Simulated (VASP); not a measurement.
# WO (F-43m) in VASP: further runs

The runs below take WO through relaxation of cell and atoms, single point, with PBE+U.

Everything below comes from runs of VASP 6.6.1. Logs are shortened: lines on timing, memory, paths and dates and some standing lists are left out, and cuts for length are marked.

## Step 1: The cell of the first run

The structure is cubic, space group F-43m (No. 216). Conventional cell: a = 4.825 Å, b = 4.825 Å, c = 4.825 Å, α = 90.00°, β = 90.00°, γ = 90.00°. W (site symmetry -43m) has 4 O at 2.09 Å within 2.8 Å. Within 2.8 Å of O (site symmetry -43m) lie 4 W at 2.09 Å.

## Step 2: Relaxation of cell and atoms, PBE+U, collinear spin, ferromagnetic start

File INCAR:

```
SYSTEM = WO
  ALGO = Normal
  EDIFF = 1E-7
  EDIFFG = -0.01
  ENCUT = 600
  GGA = PE
  IBRION = 2
  ISIF = 3
  ISMEAR = 0
  ISPIN = 2
  LASPH = .TRUE.
  LCHARG = .FALSE.
  LDAU = .TRUE.
  LDAUJ = 0 0
  LDAUL = 2 -1
  LDAUPRINT = 1
  LDAUTYPE = 2
  LDAUU = 6.2 0
  LMAXMIX = 4
  LORBIT = 11
  LREAL = .FALSE.
  LWAVE = .FALSE.
  MAGMOM = 1.13 0
  NELM = 150
  NSW = 100
  PREC = Accurate
  SIGMA = 0.02
```

File KPOINTS:

```
k-points
0
G
  10 10 10
  0 0 0
```

File POSCAR:

```
WO
1.0
    0.0000000000      2.4125935817      2.4125935817
    2.4125935817      0.0000000000      2.4125935817
    2.4125935817      2.4125935817      0.0000000000
W O
1 1
Direct
    0.0000000000      0.0000000000      0.0000000000
    0.2500000000      0.2500000000      0.2500000000
```

Potentials or basis: VASP PAW PBE potentials, release 64 (W_sv, O).

The run is started by

```bash
> cat potpaw_PBE.64/W_sv/POTCAR potpaw_PBE.64/O/POTCAR > POTCAR
> mpirun -np 1 vasp_std > vasp.out
```

OUTCAR:

```text
SYSTEM = WO
   EDIFF = 1E-7
   EDIFFG = -0.01
   ENCUT = 600
   GGA = PE
   IBRION = 2
   ISIF = 3
   ISMEAR = 0
   ISPIN = 2
   LASPH = .TRUE.
   LORBIT = 11
   LREAL = .FALSE.
   NELM = 150
   NSW = 100
   PREC = Accurate

 ion  position               nearest neighbor table
   1  0.000  0.000  0.000-   2 2.09   2 2.09   2 2.09   2 2.09
   2  0.250  0.250  0.250-   1 2.09   1 2.09   1 2.09   1 2.09

  LATTYP: Found a face centered cubic cell.
 ALAT       =     4.8251871634

  Lattice vectors:

 A1 = (   0.0000000000,   2.4125935817,   2.4125935817)
 A2 = (   2.4125935817,   0.0000000000,   2.4125935817)
 A3 = (   2.4125935817,   2.4125935817,   0.0000000000)

Analysis of symmetry for initial positions (statically):
=====================================================================
 Subroutine PRICEL returns:
 Original cell was already a primitive cell.

 Routine SETGRP: Setting up the symmetry group for a
 face centered cubic supercell.

 Subroutine GETGRP returns: Found 24 space group operations
 (whereof 24 operations were pure point group operations)
 out of a pool of 48 trial point group operations.

The static configuration has the point symmetry T_d .

Analysis of symmetry for dynamics (positions and initial velocities):
=====================================================================
 Subroutine PRICEL returns:
 Original cell was already a primitive cell.

 Routine SETGRP: Setting up the symmetry group for a
 face centered cubic supercell.

 Subroutine GETGRP returns: Found 24 space group operations
 (whereof 24 operations were pure point group operations)
 out of a pool of 48 trial point group operations.

The dynamic configuration has the point symmetry T_d .

Analysis of structural, dynamic, and magnetic symmetry:
=====================================================================
 Subroutine PRICEL returns:
 Original cell was already a primitive cell.

 Routine SETGRP: Setting up the symmetry group for a
 face centered cubic supercell.

 Subroutine GETGRP returns: Found 24 space group operations
 (whereof 24 operations were pure point group operations)
 out of a pool of 48 trial point group operations.

The overall configuration has the point symmetry T_d .

[... 158 lines left out ...]
  -------------------------------------------------------------------------------------
  Total        1.0090048      1.0090048      1.0090048     -0.0000000      0.0000000     -0.0000000
  in kB       57.5600685     57.5600685     57.5600685     -0.0000000      0.0000000     -0.0000000
  external PRESSURE =      57.5600685 kB  Pullay stress =       0.0000000 kB
[... 53 lines left out ...]
  FREE ENERGIE OF THE ION-ELECTRON SYSTEM (eV)
  ---------------------------------------------------
  free  energy   TOTEN  =       -12.9553511014 eV

  energy  without entropy=      -12.9553511014  energy(sigma->0) =      -12.95535110

atom =   1  type =  1  l = 2

 onsite density matrix

spin component  1

  0.2562  0.0000 -0.0000  0.0000 -0.0000
  0.0000  0.2562 -0.0000  0.0000 -0.0000
 -0.0000 -0.0000  0.8152 -0.0000  0.0000
  0.0000  0.0000 -0.0000  0.2562  0.0000
 -0.0000 -0.0000  0.0000  0.0000  0.8152

spin component  2

  0.2055  0.0000 -0.0000  0.0000 -0.0000
  0.0000  0.2055  0.0000 -0.0000 -0.0000
 -0.0000  0.0000  0.0398 -0.0000  0.0000
  0.0000 -0.0000 -0.0000  0.2055  0.0000
 -0.0000 -0.0000  0.0000  0.0000  0.0398

 occupancies and eigenvectors

  o =  0.0398  v =  0.0000  0.0000  0.0000  0.0000  0.0000  0.0000 -0.0000  1.0000  0.0000  0.0067      0.0000  0.0000  0.0000  0.0000  0.0000  0.0000  0.0000  0.0000  0.0000  0.0000
  o =  0.0398  v =  0.0000  0.0000  0.0000  0.0000  0.0000  0.0000  0.0000  0.0067  0.0000 -1.0000      0.0000  0.0000  0.0000  0.0000  0.0000  0.0000  0.0000  0.0000  0.0000  0.0000
  o =  0.2055  v =  0.0000  0.0000  0.0000  0.0000  0.0000  1.0000  0.0000  0.0000  0.0000  0.0000      0.0000  0.0000  0.0000  0.0000  0.0000  0.0000  0.0000  0.0000  0.0000  0.0000
  o =  0.2055  v =  0.0000  0.0000  0.0000  0.0000  0.0000  0.0000 -0.9861 -0.0000 -0.1662 -0.0000      0.0000  0.0000  0.0000  0.0000  0.0000  0.0000  0.0000  0.0000  0.0000  0.0000
  o =  0.2055  v =  0.0000  0.0000  0.0000  0.0000  0.0000  0.0000  0.1662  0.0000 -0.9861 -0.0000      0.0000  0.0000  0.0000  0.0000  0.0000  0.0000  0.0000  0.0000  0.0000  0.0000
  o =  0.2562  v =  1.0000  0.0000  0.0000  0.0000  0.0000  0.0000  0.0000  0.0000  0.0000  0.0000      0.0000  0.0000  0.0000  0.0000  0.0000  0.0000  0.0000  0.0000  0.0000  0.0000
  o =  0.2562  v =  0.0000 -0.1405 -0.0000  0.9901  0.0000  0.0000  0.0000  0.0000  0.0000  0.0000      0.0000  0.0000  0.0000  0.0000  0.0000  0.0000  0.0000  0.0000  0.0000  0.0000
  o =  0.2562  v =  0.0000 -0.9901 -0.0000 -0.1405 -0.0000  0.0000  0.0000  0.0000  0.0000  0.0000      0.0000  0.0000  0.0000  0.0000  0.0000  0.0000  0.0000  0.0000  0.0000  0.0000
  o =  0.8152  v =  0.0000  0.0000 -0.8794  0.0000  0.4760  0.0000  0.0000  0.0000  0.0000  0.0000      0.0000  0.0000  0.0000  0.0000  0.0000  0.0000  0.0000  0.0000  0.0000  0.0000
  o =  0.8152  v =  0.0000 -0.0000  0.4760 -0.0000  0.8794  0.0000  0.0000  0.0000  0.0000  0.0000      0.0000  0.0000  0.0000  0.0000  0.0000  0.0000  0.0000  0.0000  0.0000  0.0000

--------------------------------------- Ionic step        3  -------------------------------------------

 number of electron      20.0000003 magnetization       2.0000000

 Free energy of the ion-electron system (eV)
  ---------------------------------------------------
  ext. energy  EPLUGINS =         0.00000000
  ---------------------------------------------------
  free energy    TOTEN  =       -12.98666302 eV

  energy without entropy =      -12.98666302  energy(sigma->0) =      -12.98666302

 E-fermi :   8.5831     XC(G=0): -11.6882

 val. band max:        8.2672508240   @ k =   0.3000   0.3000   0.0000
 cond. band min:       8.9361356984   @ k =   0.2000   0.2000   0.0000
 fundamental gap:      0.6688848745
 Fermi energy:         8.5830907530

 spin component 1

 k-point     1 :       0.0000    0.0000    0.0000
  band No.  band energies     occupation
      1     -68.1959      1.00000
      2     -32.3801      1.00000
      3     -32.3801      1.00000
      4     -32.3800      1.00000
      5     -13.2718      1.00000
      6       0.5727      1.00000
      7       0.5727      1.00000
      8       0.5727      1.00000
      9       4.7269      1.00000
     10       4.7272      1.00000
     11       4.7328      1.00000
     12      11.5839      0.00000
[... 882 lines left out ...]
  FREE ENERGIE OF THE ION-ELECTRON SYSTEM (eV)
  ---------------------------------------------------
  free  energy   TOTEN  =       -12.9866630170 eV

  energy  without entropy=      -12.9866630170  energy(sigma->0) =      -12.98666302

 reached required accuracy - stopping structural energy minimisation

 total charge

# of ion       s       p       d       tot
------------------------------------------
    1        2.285   6.237   3.054  11.576
    2        1.565   3.516   0.000   5.081
--------------------------------------------------
tot          3.850   9.752   3.054  16.656

 magnetization (x)

# of ion       s       p       d       tot
------------------------------------------
    1        0.025   0.013   1.688   1.726
    2       -0.000   0.030   0.000   0.030
--------------------------------------------------
tot          0.025   0.043   1.688   1.756
```

OSZICAR:

```text
N       E                     dE             d eps       ncg     rms          rms(c)
DAV:   1     0.169454164572E+03    0.16945E+03   -0.11569E+04  2820   0.154E+03
DAV:   2    -0.812645077084E+01   -0.17758E+03   -0.17399E+03  3548   0.408E+02
[... 35 lines left out ...]
DAV:   5    -0.129864948359E+02   -0.44621E-03   -0.99196E-04  3317   0.305E-01    0.197E-01
DAV:   6    -0.129866520104E+02   -0.15717E-03   -0.15917E-04  3254   0.125E-01    0.181E-02
DAV:   7    -0.129866624208E+02   -0.10410E-04   -0.17401E-05  3317   0.386E-02    0.114E-02
DAV:   8    -0.129866634370E+02   -0.10161E-05   -0.14705E-06  3051   0.123E-02    0.574E-03
DAV:   9    -0.129866630976E+02    0.33935E-06   -0.43864E-07  2517   0.554E-03    0.166E-03
DAV:  10    -0.129866630170E+02    0.80595E-07   -0.56666E-08  1424   0.209E-03
   3 F= -.12986663E+02 E0= -.12986663E+02  d E =-.141888E-01  mag=     2.0000
```

It took 68 s on 1 thread of AMD EPYC 9R45 (Zen 5), shared host; peak memory 0.18 GiB.

Results:

- Free energy: -12.9867 eV
- Relaxed volume: 14.45 Å³/atom
- Relaxed cell: a = 3.445 Å, b = 3.445 Å, c = 3.445 Å, α = 60.00°, β = 60.00°, γ = 60.00°
- Space group after relaxing (to 0.05 Å): F-43m (No. 216)
- Energy gained by relaxing: 7.1 meV/atom
- Ionic steps: 3
- Pressure after relaxing: -0.1 GPa
- Band gap on the k mesh: 0.67 eV, indirect (least direct gap 1.10 eV)
- Net moment: 2.00 μB per cell
- Site moments: W +1.73; O +0.03 μB
- Valence electrons inside the program's atomic spheres: W 11.58; O 5.08

The path:
```tsv
step	energy change (eV)	largest force (eV/Å)	pressure (GPa)	volume (Å³)
1	0.0000	0.0000	5.76	28.09
2	0.0171	0.0000	-7.47	30.19
3	-0.0142	0.0000	-0.06	28.91
```

Final structure:
```cif
data_structure
_symmetry_space_group_name_H-M 'P 1'
_symmetry_Int_Tables_number 1
_cell_length_a 3.4449
_cell_length_b 3.4449
_cell_length_c 3.4449
_cell_angle_alpha 60.000
_cell_angle_beta 60.000
_cell_angle_gamma 60.000
_cell_volume 28.91
loop_
_atom_site_label
_atom_site_type_symbol
_atom_site_fract_x
_atom_site_fract_y
_atom_site_fract_z
_atom_site_occupancy
W1 W 0.00000 0.00000 0.00000 1
O1 O 0.25000 0.25000 0.25000 1
```

Levels at points of the mesh, in eV from the valence-band top:
Spin up:
```csv
k point,band 9,band 10,band 11,band 12,band 13,band 14
"(0.00, 0.00, 0.00)",-3.54,-3.54,-3.53,3.32,3.32,3.32
"(0.50, 0.00, 0.00)",-2.80,-2.80,-0.76,2.10,2.35,2.35
"(0.50, 0.50, 0.00)",-2.59,-2.53,-2.48,1.95,1.95,6.44
```
Spin down:
| k point | band 5 | band 6 | band 7 | band 8 | band 9 | band 10 | band 11 | band 12 | band 13 | band 14 |
| --- | --- | --- | --- | --- | --- | --- | --- | --- | --- | --- |
| (0.00, 0.00, 0.00) | -21.40 | -7.34 | -7.34 | -7.34 | -2.93 | 2.55 | 2.55 | 4.13 | 4.13 | 4.13 |
| (0.50, 0.00, 0.00) | -20.83 | -7.84 | -6.87 | -6.87 | -0.13 | 2.55 | 2.55 | 2.99 | 3.40 | 3.40 |
| (0.50, 0.50, 0.00) | -20.65 | -8.29 | -6.30 | -6.30 | -1.87 | 1.35 | 3.05 | 3.05 | 4.08 | 7.41 |

Eigenvalues of the final occupation matrices:
```
    site  spin  trace               eigenvalues
site 1 d     1   2.40  0.26 0.26 0.26 0.82 0.82
site 1 d     2   0.70  0.04 0.04 0.21 0.21 0.21
```

Caveat: spin-orbit coupling is left out, which moves the levels of the heavy elements.

## Step 3: Single point, PBE+U, collinear spin, antiferromagnetic start

File INCAR:

```
ALGO = Normal ; EDIFF = 1E-6
ENCUT = 520 ; GGA = PE
ISIF = 2 ; ISMEAR = 0
ISPIN = 2 ; LASPH = True
LCHARG = False ; LDAU = True
LDAUJ = 0 0 ; LDAUL = 2 -1
LDAUPRINT = 1 ; LDAUTYPE = 2
LDAUU = 6.2 0 ; LMAXMIX = 4
LORBIT = 11 ; LREAL = False
LWAVE = False ; MAGMOM = 1 -1 0 0
NBANDS = 32 ; NELM = 150
PREC = Accurate ; SIGMA = 0.02
```

File KPOINTS:

```
k-points
0
Gamma
  10 10 5
```

File POSCAR:

```
WO
1.0
    0.0000000000      2.2399212995      2.2399212995
    2.2399212995      0.0000000000      2.2399212995
    4.4798425991      4.4798425991      0.0000000000
W O
2 2
Direct
    0.0000000000      1.0000000000      1.0000000000
    0.0000000000      1.0000000000      0.5000000000
    0.2500000000      0.2500000000      0.1250000000
    0.2500000000      0.2500000000      0.6250000000
```

Potentials or basis: VASP PAW PBE potentials, release 64 (W_sv, O).

The run is started by

```bash
> cat potpaw_PBE.64/W_sv/POTCAR potpaw_PBE.64/O/POTCAR > POTCAR
> mpirun -np 1 vasp_std > vasp.out
```

Run time: 94 s. Hardware: 1 thread of AMD EPYC 9R45 (Zen 5), shared host; peak memory 0.24 GiB.

The run converged. Its results:

```yaml
Free_energy: -23.3027 eV
Pressure: 83.3 GPa
Band_gap_on_the_k_mesh: 0.56 eV
Net_moment: 0.00 μB per cell
Site_moments: W +1.66, -1.66; O +0.04, -0.04 μB
Valence_electrons_inside_the_program's_atomic_spheres: W 12.09; O 5.28
```

Stress tensor (GPa, compression positive):
```
83.27 -0.57  0.57
-0.57 83.27  0.57
 0.57  0.57 83.27
```

Levels at points of the mesh, in eV from the valence-band top:
Spin up:
```
           k point  band 18  band 19  band 20  band 21  band 22  band 23
(0.00, 0.00, 0.00)    -2.60    -2.60    -0.58     2.81     2.81     3.28
(0.50, 0.00, 0.00)    -2.04    -1.84    -0.57     2.08     3.03     3.22
```
Spin down:
```csv
k point,band 17,band 18,band 19,band 20,band 21,band 22,band 23,band 24
"(0.00, 0.00, 0.00)",-3.14,-2.60,-2.60,-0.58,2.81,2.81,3.28,3.75
"(0.50, 0.00, 0.00)",-2.89,-2.04,-1.84,-0.57,2.08,3.03,3.22,3.34
```

Eigenvalues of the final occupation matrices:
```
    site  spin  trace               eigenvalues
site 1 d     1   2.53  0.32 0.32 0.32 0.79 0.79
site 1 d     2   0.90  0.06 0.06 0.25 0.25 0.27
site 2 d     1   0.90  0.06 0.06 0.25 0.25 0.27
site 2 d     2   2.53  0.32 0.32 0.32 0.79 0.79
```

Caveat: spin-orbit coupling is left out, which moves the levels of the heavy elements. A k mesh can miss the band edges.

[end of part 1 of 2]
